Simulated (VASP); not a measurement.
# Se (P3_121) in VASP: single point with LDA

Aim: the single point of Se with LDA.

Program: VASP 6.6.1. These are calculated values, not measurements. Logs are shortened: lines on timing, memory, paths and dates and some standing lists are left out, and cuts for length are marked.

### Step 1. The cell of the first run

It takes space group P3_121 (No. 152, trigonal). Conventional cell: a = 4.410 Å, b = 4.410 Å, c = 4.954 Å, α = 90.00°, β = 90.00°, γ = 120.00°. Se (site symmetry 2) has 2 Se at 2.39 Å within 3.2 Å.

### Step 2. Single point, LDA (equal xx and yy strain of +1 %)

INCAR

```
SYSTEM = Se
  ALGO = Normal
  EDIFF = 1E-6
  ENCUT = 500
  GGA_COMPAT = .FALSE.
  ISIF = 2
  ISMEAR = -1
  LASPH = .TRUE.
  LCHARG = .FALSE.
  LREAL = .FALSE.
  LWAVE = .FALSE.
  NBANDS = 16
  NELM = 120
  PREC = Accurate
  SIGMA = 0.03
```

KPOINTS

```
k-points
0
G
  6 6 5
  0 0 0
```

POSCAR

```
Se
1.0
    4.4098619484      0.0000000000      0.0000000000
   -2.2049309742      3.8190524745      0.0000000000
    0.0000000000      0.0000000000      4.9536000000
Se
3
Direct
    0.2254000000      0.0000000000      0.3333333333
    0.0000000000      0.2254000000      0.6666666667
    0.7746000000      0.7746000000      0.0000000000
```

Potentials or basis: VASP PAW LDA potentials, release 64 (Se).

The run is started by

```sh
cat potpaw_LDA.64/Se/POTCAR > POTCAR
mpirun -np 1 vasp_std > vasp.out
```

OUTCAR:

```text
SYSTEM = Se
   EDIFF = 1E-6
   ENCUT = 500
   ISIF = 2
   ISMEAR = -1
   LASPH = .TRUE.
   LREAL = .FALSE.
   NELM = 120
   PREC = Accurate

 ion  position               nearest neighbor table
   1  0.225  0.000  0.333-   3 2.39   2 2.39
   2  0.000  0.225  0.667-   3 2.39   1 2.39
   3  0.775  0.775  0.000-   1 2.39   2 2.39

  LATTYP: Found a hexagonal cell.
 ALAT       =     4.4098619484
 C/A-ratio  =     1.1233004702

  Lattice vectors:

 A1 = (   4.4098619484,   0.0000000000,   0.0000000000)
 A2 = (  -2.2049309742,   3.8190524745,   0.0000000000)
 A3 = (   0.0000000000,   0.0000000000,   4.9536000000)

Analysis of symmetry for initial positions (statically):
=====================================================================
 Subroutine PRICEL returns:
 Original cell was already a primitive cell.

 Routine SETGRP: Setting up the symmetry group for a
 hexagonal supercell.

 Subroutine GETGRP returns: Found  6 space group operations
 (whereof  2 operations were pure point group operations)
 out of a pool of 24 trial point group operations.

The static configuration has the point symmetry C_2 .
 The point group associated with its full space group is D_3 .

Analysis of symmetry for dynamics (positions and initial velocities):
=====================================================================
 Subroutine PRICEL returns:
 Original cell was already a primitive cell.

 Routine SETGRP: Setting up the symmetry group for a
 hexagonal supercell.

 Subroutine GETGRP returns: Found  6 space group operations
 (whereof  2 operations were pure point group operations)
 out of a pool of 24 trial point group operations.

The dynamic configuration has the point symmetry C_2 .
 The point group associated with its full space group is D_3 .

 Subroutine INISYM returns: Found  6 space group operations
 (whereof  2 operations are pure point group operations),
 and found     1 'primitive' translations

----------------------------------------------------------------------------------------

                                     Primitive cell

  volume of cell :      83.4260

  direct lattice vectors                    reciprocal lattice vectors
     4.409861948  0.000000000  0.000000000     0.226764468  0.130922527  0.000000000
    -2.204930974  3.819052474  0.000000000     0.000000000  0.261845054  0.000000000
     0.000000000  0.000000000  4.953600000     0.000000000  0.000000000  0.201873385

  length of vectors
[... 85 lines left out ...]
   LREAL  =      F    real-space projection
   EDIFFG = 0.1E-04   stopping-criterion for IOM
   NSW    =      0    number of steps for IOM
   IBRION =     -1    ionic relax: 0-MD 1-quasi-New 2-CG
   NFREE  =      0    steps in history (QN), initial steepest desc. (CG)
   ISIF   =      2    stress and relaxation
   ISYM   =      2    0-nonsym 1-usesym 2-fastsym
   POTIM  = 0.5000    time-step for ionic-motion
   TEBEG  =    0.0;   TEEND  =   0.0 temperature during run
   PSTRESS=    0.0 pullay stress
   NELECT =      18.0000    total number of electrons
   NUPDOWN=      -1.0000    fix difference up-down
   EMIN   =  10.00;   EMAX   =-10.00  energy-range for DOS
   EFERMI =   0.00;   METHOD = LEGACY
   ISMEAR =    -1;   SIGMA  =   0.03  broadening in eV -4-tet -1-fermi 0-gaus
   EFERMI_NEDOS =   21; number of points for ismear=-14 and -15
   IALGO  =     38    algorithm
   IMIX   =      4    mixing-type and parameters
     AMIX     =   0.40;   BMIX     =  1.00
     AMIX_MAG =   1.60;   BMIX_MAG =  1.00
  volume/ion in A,a.u.               =      27.81       187.66
  Fermi-wavevector in a.u.,A,eV,Ry     =   0.981895  1.855513 13.117625  0.964118
  Thomas-Fermi vector in A             =   2.112937
   LORBIT       =      0    0 simple, 1 ext, 2 COOP (PROOUT), +10 PAW based schemes
   GGA     = CA    functional components
   LHFCALC =     F    Hartree Fock is set to
   AEXX    =    0.0000 exact exchange contribution
   IVDW    =     0    specifies the selected vdW correction
   LEPSILON=     F    determine dielectric tensor
   LRPA    =     F    only Hartree local field effects (RPA)
 non-spin polarized calculation
  energy-cutoff  :      500.00
  volume of cell :       83.43
 maximum number of plane-waves:      2134
   NGX = 17   NGY = 17   NGZ = 19

 number of electron      18.0000003 magnetization

 Free energy of the ion-electron system (eV)
  ---------------------------------------------------
  ext. energy  EPLUGINS =         0.00000000
  ---------------------------------------------------
  free energy    TOTEN  =       -12.30413631 eV

  energy without entropy =      -12.30413631  energy(sigma->0) =      -12.30413631

 E-fermi :   2.9656     XC(G=0):  -9.0991

 val. band max:        2.3569173557   @ k =  -0.1667   0.5000   0.4000
 cond. band min:       3.5336870865   @ k =   0.0000   0.0000   0.4000
 fundamental gap:      1.1767697308
 Fermi energy:         2.9655739738

 k-point     1 :       0.0000    0.0000    0.0000
  band No.  band energies     occupation
      1     -13.2781      2.00000
      2      -9.2395      2.00000
      3      -9.2395      2.00000
      4      -1.3564      2.00000
      5      -1.3564      2.00000
      6      -1.2799      2.00000
[... 433 lines left out ...]
      3      -7.8016      2.00000
      4      -2.7951      2.00000
      5      -1.9420      2.00000
      6      -1.3557      2.00000
[... 8 lines left out ...]
     15      10.2403      0.00000
     16      10.6595      0.00000

 [... further k-points ...]

------------------------ aborting loop because EDIFF is reached ----------------------------------------

  FORCE on cell =-STRESS in cart. coord.  units (eV):
  Direction    XX          YY          ZZ          XY          YZ          ZX
  --------------------------------------------------------------------------------------
  -------------------------------------------------------------------------------------
  Total       -1.2067642     -1.2067642     -0.5928916      0.0000000     -0.0000000      0.0000000
  in kB      -23.1756241    -23.1756241    -11.3863440      0.0000000     -0.0000000      0.0000000
  external PRESSURE =     -19.2458641 kB  Pullay stress =       0.0000000 kB

 VOLUME and BASIS-vectors are now :
 -----------------------------------------------------------------------------
  energy-cutoff  :      500.00
  volume of cell :       83.43
      direct lattice vectors                 reciprocal lattice vectors
     4.409861948  0.000000000  0.000000000     0.226764468  0.130922527  0.000000000
    -2.204930974  3.819052474  0.000000000     0.000000000  0.261845054  0.000000000
     0.000000000  0.000000000  4.953600000     0.000000000  0.000000000  0.201873385

 POSITION                                       TOTAL-FORCE (eV/Angst)
 -----------------------------------------------------------------------------------
      0.99398      0.00000      1.65120         0.070343      0.000000      0.000000
     -0.49699      0.86081      3.30240        -0.035171      0.060918     -0.000000
      1.70794      2.95824      0.00000        -0.035171     -0.060918      0.000000
 -----------------------------------------------------------------------------------
    total drift:                                0.000000      0.000000     -0.000000

  FREE ENERGIE OF THE ION-ELECTRON SYSTEM (eV)
  ---------------------------------------------------
  free  energy   TOTEN  =       -12.3041363084 eV

  energy  without entropy=      -12.3041363082  energy(sigma->0) =      -12.30413631
```

Wall time 33 s (1 thread of Intel Xeon 8481C, shared host); peak memory 0.17 GiB.

What came out:

- Free energy: -12.3041 eV
- Pressure: -1.9 GPa
- Largest force: 0.070 eV/Å
- Band gap on the k mesh: 1.18 eV (least direct gap 1.45 eV)

Forces in eV/Å, atoms in the order of the input:
```
Se   0.070  0.000  0.000
Se  -0.035  0.061  0.000
Se  -0.035 -0.061  0.000
```

Stress tensor (GPa, compression positive):
```
-2.32  0.00  0.00
 0.00 -2.32  0.00
 0.00  0.00 -1.14
```

Caveat: the cell differs from its parent crystal (equal xx and yy strain of +1 %).
